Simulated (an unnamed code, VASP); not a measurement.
**GaN in VASP and in the unnamed code**

The input POSCAR:

```
GaN
1.0
    3.3104207836      0.0000000000      0.0000000000
   -1.6552103918      2.8669084958      0.0000000000
    0.0000000000      0.0000000000      5.0865813062
Ga N
2 2
Direct
    0.6666666667      0.3333333333      0.4947587885
    0.3333333333      0.6666666667      0.9947587885
    0.6666666667      0.3333333333      0.8802412115
    0.3333333333      0.6666666667      0.3802412115
```

The input INCAR.step1:

```
SYSTEM = GaN
ALGO = Normal ; EDIFF = 1E-4
ENCUT = 520 ; GGA = PE
ISMEAR = 0 ; LASPH = .True.
LCHARG = .False. ; LREAL = .False.
LWAVE = .True. ; NBANDS = 26
NELM = 80 ; PREC = Accurate
SIGMA = 0.02
```

Contents of INCAR.step2:

```
SYSTEM = GaN
ALGO = Normal ; EDIFF = 1E-7
ENCUT = 520 ; ISIF = 2
ISMEAR = 0 ; ISTART = 1
LASPH = .True. ; LCHARG = .False.
LMIXTAU = .True. ; LREAL = .False.
LWAVE = .False. ; METAGGA = R2SCAN
NBANDS = 26 ; NELM = 80
PREC = Accurate ; SIGMA = 0.02
```

The input KPOINTS:

```
k-points
0
Gamma
  12 12 6
  0 0 0
```

Input for the unnamed code:

```yaml
crystal:
  lattice:
    - [3.3104207836, 0.0, 0.0]
    - [-1.6552103918, 2.8669084958, 0.0]
    - [0.0, 0.0, 5.0865813062]
  atoms:
    - { symbol: Ga, position: [0.6666666667, 0.3333333333, 0.4947587885] }
    - { symbol: Ga, position: [0.3333333333, 0.6666666667, 0.9947587885] }
    - { symbol: "N", position: [0.6666666667, 0.3333333333, 0.8802412115] }
    - { symbol: "N", position: [0.3333333333, 0.6666666667, 0.3802412115] }
basis:
  ecutwfc: 500
kpoints:
  mp_grid: { grid: [12, 12, 6] }
  band_path: { path: [VBM, CBM], npoints: 2 }
hamiltonian:
  xc: r2scan
scf:
  occupations: { method: gaussian, width: 0.02 }
output:
  forces: true
  stress: true
  eigenvalues: true
checkpoint:
  read: start.run
  write: ck
  compress: false
  write_wavefunctions: false
  write_every: 100000
```

Alike in both runs: task single point; functional r2SCAN; k mesh 12 × 12 × 6; occupations gaussian, width 0.02 eV; no spin polarisation.

|  | VASP | unnamed code |
| --- | --- | --- |
| version | VASP 6.6.1 | unnamed code |
| potentials or method | VASP PAW PBE potentials, release 64 (Ga_d, N) | scalar-relativistic, plane waves, PAW |
| plane-wave cutoff (eV) | 520 | 500 |
| valence electrons in the cell | 36 | 36 |

|  | VASP | unnamed code | unnamed code less VASP |
| --- | --- | --- | --- |
| gap on the k mesh at the Fermi level (eV) | 1.81 | 1.82 | +0.005 |
| least direct gap on the mesh (eV) | 1.81 | 1.82 | +0.005 |
| pressure (GPa) | -9.3 | -10.2 | -0.87 |
| traceless stress, the component that is largest in VASP (GPa) | 10.31 | 10.22 | -0.088 |
| rms of the force components (eV/Å) | 0.005 | 0.000 | -0.0053 |

VASP's potentials were made for PBE, not for r2SCAN. Atom by atom the forces differ by 0.005 eV/Å (rms over components).

Cost of the runs:

|  | VASP | unnamed code |
| --- | --- | --- |
| wall time | not given | 16 s |
| run on | 1 core | 1 thread |
| processor | Intel Xeon 6975P-C (Granite Rapids) | AMD EPYC 7R43 (Zen 3) |
| launch command | `mpirun -np 1 vasp_std > vasp.out` | `dft run input.yaml --threads 1 --pin off --max-ram 2560MiB --backend cpu --events-out ev --progress --plain --runs-dir out` |

Each run was timed once on a host shared with other jobs, which can slow it. A time includes anything else that the run computed. The unnamed code was a development build. These times show the scale of the cost.
